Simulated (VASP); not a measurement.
# Sc4Al (I4/m) in VASP: a series of runs, part 2 of 2

VASP 6.6.1. Earlier steps stand in the parts before.

### 4 Single point, PBE (20.34 Å³/atom)

This run uses another cell than the first one, of 20.34 Å³/atom.

Input file INCAR:

```
SYSTEM = Sc4Al
PREC = Accurate ; ENCUT = 520
EDIFF = 1E-6 ; ISMEAR = 0
SIGMA = 0.1 ; LREAL = .FALSE.
LASPH = .TRUE. ; NELM = 100
ALGO = Fast ; ISIF = 2
LWAVE = .FALSE. ; LCHARG = .TRUE.
GGA = PE ; LELF = .TRUE.
LVHAR = .TRUE. ; NBANDS = 32
```

Input file KPOINTS:

```
Automatic mesh
0
G
  10 10 10
  0 0 0
```

Input file POSCAR:

```
Sc4Al
1.0
   -3.4348368509      3.4348368509      2.1550976199
    3.4348368509     -3.4348368509      2.1550976199
    3.4348368509      3.4348368509     -2.1550976199
Sc Al
4 1
Direct
    0.2009829992      0.3917518512      0.5927348504
    0.6082481488      0.2009829992      0.8092311480
    0.3917518512      0.7990170008      0.1907688520
    0.7990170008      0.6082481488      0.4072651496
    0.0000000000      0.0000000000      0.0000000000
```

Potentials or basis: VASP PAW PBE potentials, release 64 (Sc_sv, Al).

Run with:

```
cat potpaw_PBE.64/Sc_sv/POTCAR potpaw_PBE.64/Al/POTCAR > POTCAR
mpirun -np 1 vasp_std > vasp.out
```

OUTCAR:

```text
SYSTEM = Sc4Al
   PREC = Accurate
   ENCUT = 520
   EDIFF = 1E-6
   ISMEAR = 0
   LREAL = .FALSE.
   LASPH = .TRUE.
   NELM = 100
   ISIF = 2
   GGA = PE

 ion  position               nearest neighbor table
   1  0.201  0.392  0.593-   4 2.98   4 2.98   5 3.02   5 3.07   5 3.07   2 3.09   3 3.09   3 3.09
                             2 3.09   2 3.09   3 3.09   4 3.14
   2  0.608  0.201  0.809-   3 2.98   3 2.98   5 3.02   5 3.07   5 3.07   1 3.09   4 3.09   1 3.09
                             1 3.09   4 3.09   4 3.09   3 3.14
   3  0.392  0.799  0.191-   2 2.98   2 2.98   5 3.02   5 3.07   5 3.07   4 3.09   1 3.09   1 3.09
[... 1051 lines left out ...]
  -------------------------------------------------------------------------------------
  Total        4.2100593      4.2100593      4.1997111     -0.0000002     -0.0000000     -0.0000000
  in kB       66.3223079     66.3223079     66.1592898     -0.0000033     -0.0000000     -0.0000000
  external PRESSURE =      66.2679686 kB  Pullay stress =       0.0000000 kB

 VOLUME and BASIS-vectors are now :
 -----------------------------------------------------------------------------
  energy-cutoff  :      520.00
  volume of cell :      101.70
      direct lattice vectors                 reciprocal lattice vectors
    -3.434836851  3.434836851  2.155097620     0.000000000  0.145567321  0.232008052
     3.434836851 -3.434836851  2.155097620     0.145567321  0.000000000  0.232008052
     3.434836851  3.434836851 -2.155097620     0.145567321  0.145567321  0.000000000

 POSITION                                       TOTAL-FORCE (eV/Angst)
 -----------------------------------------------------------------------------------
      2.69121      1.38069     -0.00000         0.001342     -0.000742     -0.000000
      1.38069      4.17847      0.00000        -0.000742     -0.001342      0.000000
      2.05415     -0.74363      2.15510         0.000742      0.001342      0.000000
      0.74363      2.05415      2.15510        -0.001342      0.000742      0.000000
      0.00000      0.00000      0.00000         0.000000      0.000000     -0.000000
 -----------------------------------------------------------------------------------
    total drift:                               -0.000000      0.000000      0.000000

  FREE ENERGIE OF THE ION-ELECTRON SYSTEM (eV)
  ---------------------------------------------------
  free  energy   TOTEN  =       -29.2337698180 eV

  energy  without entropy=      -29.1982944499  energy(sigma->0) =      -29.21603213
```

OSZICAR:

```text
N       E                     dE             d eps       ncg     rms          rms(c)
DAV:   1     0.912003262291E+03    0.91200E+03   -0.20368E+04  9304   0.152E+03
DAV:   2     0.416698810573E+02   -0.87033E+03   -0.85535E+03 13184   0.701E+02
DAV:   3    -0.291434035038E+02   -0.70813E+02   -0.66910E+02 15192   0.264E+02
DAV:   4    -0.322129261587E+02   -0.30695E+01   -0.29299E+01 15144   0.511E+01
DAV:   5    -0.323061899173E+02   -0.93264E-01   -0.92263E-01 15120   0.109E+01    0.131E+01
RMM:   6    -0.291591820336E+02    0.31470E+01   -0.61329E+00 10250   0.229E+01    0.399E+00
RMM:   7    -0.293202263017E+02   -0.16104E+00   -0.82254E+00 12100   0.143E+01    0.186E+00
RMM:   8    -0.292218918965E+02    0.98334E-01   -0.51330E-01 10892   0.637E+00    0.133E+00
RMM:   9    -0.292290900611E+02   -0.71982E-02   -0.24778E-01 13974   0.205E+00    0.371E-01
RMM:  10    -0.292319107020E+02   -0.28206E-02   -0.47524E-02 13421   0.133E+00    0.232E-01
RMM:  11    -0.292333963072E+02   -0.14856E-02   -0.15859E-02 15134   0.480E-01    0.121E-01
RMM:  12    -0.292336423743E+02   -0.24607E-03   -0.33057E-03 13914   0.276E-01    0.149E-02
RMM:  13    -0.292337370482E+02   -0.94674E-04   -0.10518E-03 15265   0.137E-01    0.341E-02
RMM:  14    -0.292337571710E+02   -0.20123E-04   -0.28716E-04 14016   0.608E-02    0.113E-02
RMM:  15    -0.292337646722E+02   -0.75013E-05   -0.97802E-05 12660   0.491E-02    0.459E-03
RMM:  16    -0.292337684974E+02   -0.38252E-05   -0.32463E-05 10888   0.250E-02    0.833E-03
RMM:  17    -0.292337692647E+02   -0.76727E-06   -0.12439E-05  9662   0.201E-02    0.103E-03
RMM:  18    -0.292337698180E+02   -0.55334E-06   -0.50666E-06  9153   0.132E-02
   1 F= -.29233770E+02 E0= -.29216032E+02  d E =-.354754E-01
```

stdout:

```text
POSCAR found type information on POSCAR ScAl
 POSCAR found :  2 types and       5 ions
 scaLAPACK will be used
 LDA part: xc-table for (Slater+PW92), standard interpolation
 POSCAR, INCAR and KPOINTS ok, starting setup
 FFT: planning ... GRIDC
 FFT: planning ... GRID_SOFT
 FFT: planning ... GRID
 WAVECAR not read
 entering main loop
```

Wall time 5.1 min (1 thread of Intel Xeon 6975P-C (Granite Rapids), shared host); peak memory 0.5 GiB.

What came out:

```
Free energy            : -29.2338 eV
Pressure               : 6.6 GPa
Band gap on the k mesh : zero (an odd number of electrons rules out a gap without spin polarisation)
```

Caveat: the cell stands under pressure.

### 5 Single point, PBE (21.01 Å³/atom)

This run uses another cell than the first one, of 21.01 Å³/atom.

Input file INCAR:

```
  PREC = Accurate
  ENCUT = 520
  EDIFF = 1E-6
  ISMEAR = 0
  SIGMA = 0.1
  LREAL = F
  LASPH = T
  NELM = 60
  ALGO = Fast
  ISIF = 2
  LWAVE = F
  LCHARG = F
  GGA = PE
  NBANDS = 32
```

Input file KPOINTS:

```
regular mesh
0
Gamma
  10 10 10
```

Input file POSCAR:

```
Sc4Al
1.0
   -3.4686917763      3.4686917763      2.1829018776
    3.4686917763     -3.4686917763      2.1829018776
    3.4686917763      3.4686917763     -2.1829018776
Sc Al
4 1
Direct
    0.2004639997      0.3917504467      0.5922144465
    0.6082495533      0.2004639997      0.8087135530
    0.3917504467      0.7995360003      0.1912864470
    0.7995360003      0.6082495533      0.4077855535
    0.0000000000      0.0000000000      0.0000000000
```

Run with:

```
cat potpaw_PBE.64/Sc_sv/POTCAR potpaw_PBE.64/Al/POTCAR > POTCAR
mpirun -np 1 vasp_std > vasp.out
```

Wall time 5.2 min (1 thread of Intel Xeon 6975P-C (Granite Rapids), shared host); peak memory 0.51 GiB.

Results (log left out):

```yaml
Free_energy: -29.3470 eV
Pressure: 4.1 GPa
Band_gap_on_the_k_mesh: zero (an odd number of electrons rules out a gap without spin polarisation)
```

Levels at points of the mesh, in eV from the Fermi level:
```tsv
k point	band 20	band 21	band 22	band 23	band 24	band 25	band 26	band 27	band 28	band 29
(0.00, 0.00, 0.00)	-1.55	-1.03	-0.38	-0.04	-0.04	0.08	0.63	0.63	1.10	1.32
(0.50, 0.00, 0.00)	-1.74	-1.05	-0.51	-0.17	0.12	0.37	0.48	1.01	1.31	1.37
(0.50, 0.50, 0.00)	-1.47	-0.52	-0.45	-0.42	-0.15	0.48	0.62	1.04	1.22	1.90
(0.50, 0.50, 0.50)	-2.01	-1.39	-0.35	-0.34	0.03	0.87	0.87	1.15	1.15	1.27
```

Caveat: the cell stands under pressure.

### 6 Summary

```tsv
task	spin	cell	k mesh	cutoff (eV)	gap on the mesh (eV)	pressure (GPa)	largest force (eV/Å)
relaxation of cell and atoms	off	relaxed from a = 5.084 Å, angles 99.6, 99.6, 131.8°, 5 atoms, atomic positions A	6 × 6 × 6	600	none	0.1	0.04
single point	collinear	a = 5.477 Å, angles 99.5, 99.5, 132.0°, 5 atoms, atomic positions B	4 × 4 × 4	520	none	0.1	0.04
single point	off	a = 5.314 Å, angles 99.5, 99.5, 132.2°, 5 atoms, atomic positions C	10 × 10 × 10	520	none	6.6	-
single point	off	a = 5.369 Å, angles 99.5, 99.5, 132.0°, 5 atoms, atomic positions D	10 × 10 × 10	520	none	4.1	-
```

Alike in all rows: level PBE; potentials or basis VASP PAW PBE potentials, release 64 (Sc_sv, Al); smearing gaussian 0.1 eV.

Caveats: some runs use coarse meshes; the cell stands under pressure (at least some runs); the volume moved by over 15 % at a fixed basis, so the end points are rough (at least some runs).

Absolute energies hang on the potentials; compare differences alone.
